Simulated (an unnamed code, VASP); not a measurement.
Two plane-wave programs on Ti3Nb

```
Ti Nb
1.0
     4.13343    0.00000    0.00000
     0.00000    4.13343    0.00000
     0.00000    0.00000    4.13343
Ti Nb
3 1
Direct
  0.00000 0.50000 0.50000
  0.50000 0.00000 0.50000
  0.50000 0.50000 0.00000
  0.00000 0.00000 0.00000
```

Alike in both runs: task single point; functional BLYP; k mesh 6 × 6 × 6; occupations fermi-dirac, width 0.05 eV; no spin polarisation.

```csv
,VASP,unnamed code
version,VASP 6.6.1,unnamed code
potentials or method,"VASP PAW PBE potentials, release 64 (Ti_sv, Nb_sv), cutoff 500 eV","plane waves, PAW"
valence electrons in the cell,49,49
```

```tsv
	VASP	unnamed code	unnamed code less VASP
pressure (GPa)	2.9	2.9	+0.04
```

VASP's potentials were made for PBE, not for BLYP. With one functional, cell and mesh, what is left measures potentials, basis and numerics. The unnamed code's warnings: stress scf threshold loose.
